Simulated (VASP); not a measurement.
# GaP (F-43m) in VASP: single point with r2SCAN

Aim: the single point of GaP with r2SCAN.

Everything below comes from runs of VASP 6.6.1. Logs are shortened: lines on timing, memory, paths and dates and some standing lists are left out, and cuts for length are marked.

### Step 1. The cell of the first run

The structure is cubic, space group F-43m (No. 216). Conventional cell: a = 5.452 Å, b = 5.452 Å, c = 5.452 Å, α = 90.00°, β = 90.00°, γ = 90.00°. Ga (site symmetry -43m) has 4 P at 2.36 Å within 3.1 Å. Within 3.1 Å of P (site symmetry -43m) lie 4 Ga at 2.36 Å.

### Step 2. Single point, r2SCAN

File POSCAR:

```
GaP
1.0
    0.0000000000      2.7258487671      2.7258487671
    2.7258487671      0.0000000000      2.7258487671
    2.7258487671      2.7258487671      0.0000000000
Ga P
1 1
Direct
    0.0000000000      0.0000000000      0.0000000000
    0.2500000000      0.2500000000      0.2500000000
```

File INCAR.step1:

```
SYSTEM = GaP
PREC     = Accurate       ! precision mode
ENCUT    = 550            ! plane-wave cutoff, eV
ISMEAR   = 0              ! smearing method
SIGMA    = 0.02           ! smearing width, eV
LREAL    = .FALSE.        ! projectors in reciprocal space
LASPH    = .TRUE.         ! aspherical terms in the spheres
NELM     = 120            ! most SCF steps
NBANDS   = 16             ! bands
GGA      = PE             ! functional
ALGO     = Normal         ! electronic algorithm
EDIFF    = 1E-5           ! SCF threshold, eV
LWAVE    = .TRUE.         ! write WAVECAR
LCHARG   = .FALSE.        ! write CHGCAR
GGA_COMPAT= .FALSE.
```

File INCAR.step2:

```
SYSTEM = GaP
PREC     = Accurate       ! precision mode
ENCUT    = 550            ! plane-wave cutoff, eV
EDIFF    = 1E-6           ! SCF threshold, eV
ISMEAR   = 0              ! smearing method
SIGMA    = 0.02           ! smearing width, eV
LREAL    = .FALSE.        ! projectors in reciprocal space
LASPH    = .TRUE.         ! aspherical terms in the spheres
NELM     = 120            ! most SCF steps
ALGO     = Normal         ! electronic algorithm
ISIF     = 2              ! what is computed and relaxed
LWAVE    = .FALSE.        ! write WAVECAR
LCHARG   = .TRUE.         ! write CHGCAR
METAGGA  = R2SCAN         ! meta-GGA
LMIXTAU  = .TRUE.       
LELF     = .TRUE.         ! ELF
LVHAR    = .TRUE.       
NBANDS   = 16             ! bands
ISTART   = 1            
GGA_COMPAT= .FALSE.
```

File KPOINTS:

```
regular mesh
0
G
  8 8 8
  0 0 0
```

Potentials or basis: VASP PAW PBE potentials, release 64 (Ga_d, P).

The run is started by

```sh
$ cat potpaw_PBE.64/Ga_d/POTCAR potpaw_PBE.64/P/POTCAR > POTCAR
$ cp INCAR.step1 INCAR
$ mpirun -np 1 vasp_std > vasp.out
$ cp INCAR.step2 INCAR
$ mpirun -np 1 vasp_std > vasp.out
```

OUTCAR:

```text
SYSTEM = GaP
   PREC = Accurate
   ENCUT = 550
   EDIFF = 1E-6
   ISMEAR = 0
   LREAL = .FALSE.
   LASPH = .TRUE.
   NELM = 120
   ISIF = 2
   METAGGA = R2SCAN
   ISTART = 1

 ion  position               nearest neighbor table
   1  0.000  0.000  0.000-   2 2.36   2 2.36   2 2.36   2 2.36
   2  0.250  0.250  0.250-   1 2.36   1 2.36   1 2.36   1 2.36

  LATTYP: Found a face centered cubic cell.
 ALAT       =     5.4516975342

  Lattice vectors:

 A1 = (   0.0000000000,   2.7258487671,   2.7258487671)
 A2 = (   2.7258487671,   0.0000000000,   2.7258487671)
 A3 = (   2.7258487671,   2.7258487671,   0.0000000000)

Analysis of symmetry for initial positions (statically):
=====================================================================
 Subroutine PRICEL returns:
 Original cell was already a primitive cell.

 Routine SETGRP: Setting up the symmetry group for a
 face centered cubic supercell.

 Subroutine GETGRP returns: Found 24 space group operations
 (whereof 24 operations were pure point group operations)
 out of a pool of 48 trial point group operations.

The static configuration has the point symmetry T_d .

Analysis of symmetry for dynamics (positions and initial velocities):
=====================================================================
 Subroutine PRICEL returns:
 Original cell was already a primitive cell.

 Routine SETGRP: Setting up the symmetry group for a
 face centered cubic supercell.

 Subroutine GETGRP returns: Found 24 space group operations
 (whereof 24 operations were pure point group operations)
 out of a pool of 48 trial point group operations.

The dynamic configuration has the point symmetry T_d .

 Subroutine INISYM returns: Found 24 space group operations
 (whereof 24 operations are pure point group operations),
 and found     1 'primitive' translations

----------------------------------------------------------------------------------------

                                     Primitive cell

  volume of cell :      40.5075

  direct lattice vectors                    reciprocal lattice vectors
     0.000000000  2.725848767  2.725848767    -0.183429105  0.183429105  0.183429105
     2.725848767  0.000000000  2.725848767     0.183429105 -0.183429105  0.183429105
     2.725848767  2.725848767  0.000000000     0.183429105  0.183429105 -0.183429105

  length of vectors
     3.854932295  3.854932295  3.854932295     0.317708530  0.317708530  0.317708530

  position of ions in fractional coordinates (direct lattice)
     0.000000000  0.000000000  0.000000000
     0.250000000  0.250000000  0.250000000

  ion indices of the primitive-cell ions
   primitive index   ion index
                 1           1
                 2           2

----------------------------------------------------------------------------------------

 KPOINTS: regular mesh

Automatic generation of k-mesh.
 Grid dimensions read from file:
 generate k-points for:    8    8    8

 Generating k-lattice:

  Cartesian coordinates                     Fractional coordinates (reciprocal lattice)
    -0.022928638  0.022928638  0.022928638     0.125000000  0.000000000  0.000000000
     0.022928638 -0.022928638  0.022928638     0.000000000  0.125000000  0.000000000
     0.022928638  0.022928638 -0.022928638     0.000000000  0.000000000  0.125000000

  Length of vectors
     0.039713566  0.039713566  0.039713566

  Shift w.r.t. Gamma in fractional coordinates (k-lattice)
     0.000000000  0.000000000  0.000000000

 Subroutine IBZKPT returns following result:
 ===========================================

 Found     29 irreducible k-points:

 Following reciprocal coordinates:
            Coordinates               Weight
  0.000000  0.000000  0.000000      1.000000
  0.125000  0.000000  0.000000      8.000000
  0.250000  0.000000  0.000000      8.000000
  0.375000  0.000000  0.000000      8.000000
  0.500000  0.000000  0.000000      4.000000
  0.125000  0.125000  0.000000      6.000000
[... 16 lines left out ...]
  0.500000  0.250000  0.125000     48.000000
 -0.375000  0.250000  0.125000     24.000000
 [... further k-points ...]
   k-points           NKPTS =     29   k-points in BZ     NKDIM =     29   number of bands    NBANDS=     16
   number of dos      NEDOS =    301   number of ions     NIONS =      2
   total plane-waves  NPLWV =  27000
   dimension x,y,z NGX =    30 NGY =   30 NGZ =   30
   dimension x,y,z NGXF=    60 NGYF=   60 NGZF=   60
   ions per type =               1   1
   NGX,Y,Z   is equivalent  to a cutoff of  12.94, 12.94, 12.94 a.u.
   NGXF,Y,Z  is equivalent  to a cutoff of  25.88, 25.88, 25.88 a.u.
 SYSTEM =  GaP
   PREC   = accura    normal or accurate (medium, high low for compatibility)
   ISTART =      1    job   : 0-new  1-cont  2-samecut
   ICHARG =      0    charge: 1-file 2-atom 10-const
   ISPIN  =      1    spin polarized calculation?
   LNONCOLLINEAR =      F non collinear calculations
   LSORBIT =      F    spin-orbit coupling
   LASPH  =      T    aspherical Exc in radial PAW
   ENCUT  =  550.0 eV  40.42 Ry    6.36 a.u.   7.37  7.37  7.37*2*pi/ulx,y,z
   NELM   =    120;   NELMIN=  2; NELMDL=  0     # of ELM steps
   EDIFF  = 0.1E-05   stopping-criterion for ELM
   LREAL  =      F    real-space projection
   EDIFFG = 0.1E-04   stopping-criterion for IOM
   NSW    =      0    number of steps for IOM
   IBRION =     -1    ionic relax: 0-MD 1-quasi-New 2-CG
   NFREE  =      0    steps in history (QN), initial steepest desc. (CG)
   ISIF   =      2    stress and relaxation
   ISYM   =      2    0-nonsym 1-usesym 2-fastsym
   POTIM  = 0.5000    time-step for ionic-motion
   TEBEG  =    0.0;   TEEND  =   0.0 temperature during run
   PSTRESS=    0.0 pullay stress
   NELECT =      18.0000    total number of electrons
   NUPDOWN=      -1.0000    fix difference up-down
   EMIN   =  10.00;   EMAX   =-10.00  energy-range for DOS
   EFERMI =   0.00;   METHOD = LEGACY
   ISMEAR =     0;   SIGMA  =   0.02  broadening in eV -4-tet -1-fermi 0-gaus
   EFERMI_NEDOS =   21; number of points for ismear=-14 and -15
   IALGO  =     38    algorithm
   IMIX   =      4    mixing-type and parameters
     AMIX     =   0.40;   BMIX     =  1.00
     AMIX_MAG =   1.60;   BMIX_MAG =  1.00
  volume/ion in A,a.u.               =      20.25       136.68
  Fermi-wavevector in a.u.,A,eV,Ry     =   1.249263  2.360765 21.234045  1.560658
  Thomas-Fermi vector in A             =   2.383312
   LORBIT       =      0    0 simple, 1 ext, 2 COOP (PROOUT), +10 PAW based schemes
   METAGGA = R2SCAN    functional components
   LHFCALC =     F    Hartree Fock is set to
   AEXX    =    0.0000 exact exchange contribution
   IVDW    =     0    specifies the selected vdW correction
   LEPSILON=     F    determine dielectric tensor
   LRPA    =     F    only Hartree local field effects (RPA)
 non-spin polarized calculation
 Gauss-broadening in eV      SIGMA  =   0.02
  energy-cutoff  :      550.00
  volume of cell :       40.51
 maximum number of plane-waves:      1243
 NGX is ok and might be reduce to    30

 number of electron      17.9999989 magnetization

 Free energy of the ion-electron system (eV)
  ---------------------------------------------------
  ext. energy  EPLUGINS =         0.00000000
  ---------------------------------------------------
  free energy    TOTEN  =       -21.46300672 eV

  energy without entropy =      -21.46300672  energy(sigma->0) =      -21.46300672

 E-fermi :   4.5544     XC(G=0): -10.5456

 val. band max:        4.4552605477   @ k =   0.0000   0.0000   0.0000
 cond. band min:       6.3585498980   @ k =   0.3750   0.3750   0.0000
 fundamental gap:      1.9032893503
 Fermi energy:         4.5543654317

 k-point     1 :       0.0000    0.0000    0.0000
  band No.  band energies     occupation
      1     -10.5331      2.00000
      2     -10.5331      2.00000
      3     -10.5331      2.00000
      4     -10.4196      2.00000
      5     -10.4196      2.00000
      6      -8.5611      2.00000
[... 8 lines left out ...]
     15      14.7276      0.00000
     16      14.7276      0.00000

 k-point     2 :       0.1250    0.0000    0.0000
  band No.  band energies     occupation
      1     -10.5493      2.00000
      2     -10.5280      2.00000
      3     -10.5280      2.00000
      4     -10.4196      2.00000
      5     -10.4196      2.00000
      6      -8.3477      2.00000
[... 8 lines left out ...]
     15      14.1013      0.00000
     16      14.8257      0.00000

 k-point     3 :       0.2500    0.0000    0.0000
  band No.  band energies     occupation
      1     -10.5838      2.00000
      2     -10.5171      2.00000
      3     -10.5171      2.00000
      4     -10.4183      2.00000
      5     -10.4183      2.00000
      6      -7.7458      2.00000
[... 8 lines left out ...]
     15      13.9271      0.00000
     16      15.0136      0.00000

 k-point     4 :       0.3750    0.0000    0.0000
  band No.  band energies     occupation
      1     -10.6140      2.00000
      2     -10.5085      2.00000
      3     -10.5085      2.00000
      4     -10.4145      2.00000
      5     -10.4145      2.00000
      6      -6.9108      2.00000
[... 8 lines left out ...]
     15      15.1972      0.00000
     16      15.1972      0.00000
[... 324 lines left out ...]
 k-point    22 :       0.3750    0.2500    0.1250
  band No.  band energies     occupation
      1     -10.6096      2.00000
      2     -10.5042      2.00000
      3     -10.5000      2.00000
      4     -10.4309      2.00000
      5     -10.4100      2.00000
      6      -7.2356      2.00000
[... 8 lines left out ...]
     15      16.2095      0.00000
     16      17.6276      0.00000

 k-point    23 :       0.5000    0.2500    0.1250
  band No.  band energies     occupation
      1     -10.6270      2.00000
      2     -10.4994      2.00000
      3     -10.4901      2.00000
      4     -10.4287      2.00000
      5     -10.4101      2.00000
      6      -6.4506      2.00000
[... 8 lines left out ...]
     15      16.6831      0.00000
     16      17.9961      0.00000

 k-point    24 :      -0.3750    0.2500    0.1250
  band No.  band energies     occupation
      1     -10.6333      2.00000
      2     -10.4984      2.00000
      3     -10.4866      2.00000
      4     -10.4251      2.00000
      5     -10.4119      2.00000
      6      -5.9793      2.00000
[... 8 lines left out ...]
     15      17.1216      0.00000
     16      17.7021      0.00000

 [... further k-points ...]

------------------------ aborting loop because EDIFF is reached ----------------------------------------

  FORCE on cell =-STRESS in cart. coord.  units (eV):
  Direction    XX          YY          ZZ          XY          YZ          ZX
  --------------------------------------------------------------------------------------
  -------------------------------------------------------------------------------------
  Total       -0.0201918     -0.0201918     -0.0201918      0.0000000      0.0000000     -0.0000000
  in kB       -0.7986396     -0.7986396     -0.7986396      0.0000000      0.0000000     -0.0000000
  external PRESSURE =      -0.7986396 kB  Pullay stress =       0.0000000 kB

 VOLUME and BASIS-vectors are now :
 -----------------------------------------------------------------------------
  energy-cutoff  :      550.00
  volume of cell :       40.51
      direct lattice vectors                 reciprocal lattice vectors
     0.000000000  2.725848767  2.725848767    -0.183429105  0.183429105  0.183429105
     2.725848767  0.000000000  2.725848767     0.183429105 -0.183429105  0.183429105
     2.725848767  2.725848767  0.000000000     0.183429105  0.183429105 -0.183429105

 POSITION                                       TOTAL-FORCE (eV/Angst)
 -----------------------------------------------------------------------------------
      0.00000      0.00000      0.00000         0.000000      0.000000      0.000000
      1.36292      1.36292      1.36292        -0.000000     -0.000000     -0.000000
 -----------------------------------------------------------------------------------
    total drift:                               -0.000002     -0.000002     -0.000002

  FREE ENERGIE OF THE ION-ELECTRON SYSTEM (eV)
  ---------------------------------------------------
  free  energy   TOTEN  =       -21.4630067212 eV

  energy  without entropy=      -21.4630067212  energy(sigma->0) =      -21.46300672
```

Run time: 84 s. Hardware: 1 thread of Intel Xeon (Emerald Rapids), shared host; peak memory 0.18 GiB.

Results:

| Property | Result |
| --- | --- |
| Free energy | -21.4630 eV |
| Pressure | -0.1 GPa |
| Band gap on the k mesh | 1.90 eV (least direct gap 2.34 eV) |

Caveat: the PAW data sets were made with another functional, which shifts forces and pressure a little. A k mesh can miss the band edges.
